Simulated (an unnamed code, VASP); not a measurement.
# One calculation of BN, two programs

INCAR

```
SYSTEM = BN
PREC = Accurate
ENCUT = 600
EDIFF = 1E-6
ISMEAR = -1
SIGMA = 0.01
LREAL = Auto
LASPH = .TRUE.
NELM = 120
ALGO = Normal
ISIF = 2
LWAVE = .FALSE.
LCHARG = .FALSE.
GGA = PE
NBANDS = 96
GGA_COMPAT = .FALSE.
```

File KPOINTS:

```
Automatic mesh
0
G
  1 1 1
  0 0 0
```

Contents of POSCAR:

```
BN
1.0
    7.4650312800      0.0000000000      0.0000000000
   -3.7325156400      6.4649067300      0.0000000000
    0.0000000000      0.0000000000      6.4954828800
B N
18 18
Direct
    0.1111968462      0.2221364871      0.2500000000
    0.2221364871      0.1111968462      0.7500000000
    0.1111968462      0.5554698204      0.2500000000
    0.2221364871      0.4445301796      0.7500000000
    0.1111968462      0.8888031538      0.2500000000
    0.2221364871      0.7778635129      0.7500000000
    0.4445301796      0.2221364871      0.2500000000
    0.5554698204      0.1111968462      0.7500000000
    0.4445301796      0.5554698204      0.2500000000
    0.5554698204      0.4445301796      0.7500000000
    0.4445301796      0.8888031538      0.2500000000
    0.5554698204      0.7778635129      0.7500000000
    0.7778635129      0.2221364871      0.2500000000
    0.8888031538      0.1111968462      0.7500000000
    0.7778635129      0.5554698204      0.2500000000
    0.8888031538      0.4445301796      0.7500000000
    0.7778635129      0.8888031538      0.2500000000
    0.8888031538      0.7778635129      0.7500000000
    0.1114069255      0.2219264078      0.7500000000
    0.2219264078      0.1114069255      0.2500000000
    0.1114069255      0.5552597412      0.7500000000
    0.2219264078      0.4447402588      0.2500000000
    0.1114069255      0.8885930745      0.7500000000
    0.2219264078      0.7780735922      0.2500000000
    0.4447402588      0.2219264078      0.7500000000
    0.5552597412      0.1114069255      0.2500000000
    0.4447402588      0.5552597412      0.7500000000
    0.5552597412      0.4447402588      0.2500000000
    0.4447402588      0.8885930745      0.7500000000
    0.5552597412      0.7780735922      0.2500000000
    0.7780735922      0.2219264078      0.7500000000
    0.8885930745      0.1114069255      0.2500000000
    0.7780735922      0.5552597412      0.7500000000
    0.8885930745      0.4447402588      0.2500000000
    0.7780735922      0.8885930745      0.7500000000
    0.8885930745      0.7780735922      0.2500000000
```

Input for the unnamed code:

```yaml
crystal:
  lattice:
    - [7.46503128, 0.0, 0.0]
    - [-3.73251564, 6.46490673, 0.0]
    - [0.0, 0.0, 6.49548288]
  atoms:
    - { symbol: B, position: [0.1111968462382, 0.2221364870951, 0.25] }
    - { symbol: B, position: [0.2221364870951, 0.1111968462382, 0.75] }
    - { symbol: "N", position: [0.1114069255011, 0.2219264078323, 0.75] }
    - { symbol: "N", position: [0.2219264078323, 0.1114069255011, 0.25] }
    - { symbol: B, position: [0.1111968462382, 0.5554698204285, 0.25] }
    - { symbol: B, position: [0.2221364870951, 0.4445301795715, 0.75] }
    - { symbol: "N", position: [0.1114069255011, 0.5552597411656, 0.75] }
    - { symbol: "N", position: [0.2219264078323, 0.4447402588344, 0.25] }
    - { symbol: B, position: [0.1111968462382, 0.8888031537618, 0.25] }
    - { symbol: B, position: [0.2221364870951, 0.7778635129049, 0.75] }
    - { symbol: "N", position: [0.1114069255011, 0.8885930744989, 0.75] }
    - { symbol: "N", position: [0.2219264078323, 0.7780735921677, 0.25] }
    - { symbol: B, position: [0.4445301795715, 0.2221364870951, 0.25] }
    - { symbol: B, position: [0.5554698204285, 0.1111968462382, 0.75] }
    - { symbol: "N", position: [0.4447402588344, 0.2219264078323, 0.75] }
    - { symbol: "N", position: [0.5552597411656, 0.1114069255011, 0.25] }
    - { symbol: B, position: [0.4445301795715, 0.5554698204285, 0.25] }
    - { symbol: B, position: [0.5554698204285, 0.4445301795715, 0.75] }
    - { symbol: "N", position: [0.4447402588344, 0.5552597411656, 0.75] }
    - { symbol: "N", position: [0.5552597411656, 0.4447402588344, 0.25] }
    - { symbol: B, position: [0.4445301795715, 0.8888031537618, 0.25] }
    - { symbol: B, position: [0.5554698204285, 0.7778635129049, 0.75] }
    - { symbol: "N", position: [0.4447402588344, 0.8885930744989, 0.75] }
    - { symbol: "N", position: [0.5552597411656, 0.7780735921677, 0.25] }
    - { symbol: B, position: [0.7778635129049, 0.2221364870951, 0.25] }
    - { symbol: B, position: [0.8888031537618, 0.1111968462382, 0.75] }
    - { symbol: "N", position: [0.7780735921677, 0.2219264078323, 0.75] }
    - { symbol: "N", position: [0.8885930744989, 0.1114069255011, 0.25] }
    - { symbol: B, position: [0.7778635129049, 0.5554698204285, 0.25] }
    - { symbol: B, position: [0.8888031537618, 0.4445301795715, 0.75] }
    - { symbol: "N", position: [0.7780735921677, 0.5552597411656, 0.75] }
    - { symbol: "N", position: [0.8885930744989, 0.4447402588344, 0.25] }
    - { symbol: B, position: [0.7778635129049, 0.8888031537618, 0.25] }
    - { symbol: B, position: [0.8888031537618, 0.7778635129049, 0.75] }
    - { symbol: "N", position: [0.7780735921677, 0.8885930744989, 0.75] }
    - { symbol: "N", position: [0.8885930744989, 0.7780735921677, 0.25] }
basis:
  ecutwfc: 420.0
  ecutrho_ratio: 4
  xc_grid: 2
  fft_grid_basis: typed
  precision: f64
kpoints:
  mp_grid: { grid: [1, 1, 1] }
hamiltonian:
  pseudopotentials: { kind: paw, paw: { folder: soft_1 } }
scf:
  max_iter: 100
  self_checks: high
  occupations: { method: fermi_dirac, width: 0.01 }
output:
  forces: true
checkpoint:
  write: "../host.s3.run"
  compress: false
  write_wavefunctions: true
  write_every: 100000
```

Alike in both runs: task single point; functional PBE; k mesh 1 × 1 × 1; occupations fermi-dirac, width 0.01 eV; no spin polarisation.

|  | VASP | unnamed code |
| --- | --- | --- |
| version | VASP 6.6.1 | unnamed code |
| potentials or method | VASP PAW PBE potentials, release 64 (B, N) | plane-wave PAW DFT |
| plane-wave cutoff (eV) | 600 | 420 |
| valence electrons in the cell | 144 | 144 |

```tsv
	VASP	unnamed code	unnamed code less VASP
gap on the k mesh at the Fermi level (eV)	4.97	4.97	-0.002
rms of the force components (eV/Å)	0.126	0.127	+0.0008
```

The k mesh is coarse, so the values compare programs but aren't converged.

Time and hardware:

|  | unnamed code | VASP |
| --- | --- | --- |
| wall time | 5.3 s | not given |
| run on | 2 threads | 1 core |
| processor | AMD EPYC 7R13 (Zen 3) | Intel Xeon 8481C |
| GPUs | 1 NVIDIA H100 GPU | none |
| launch command | not recorded | `mpirun -np 1 vasp_gam > vasp.out` |

Each run was timed once on a host shared with other jobs, which can slow it. A run may also have computed things that aren't shown. The unnamed code was a development build.
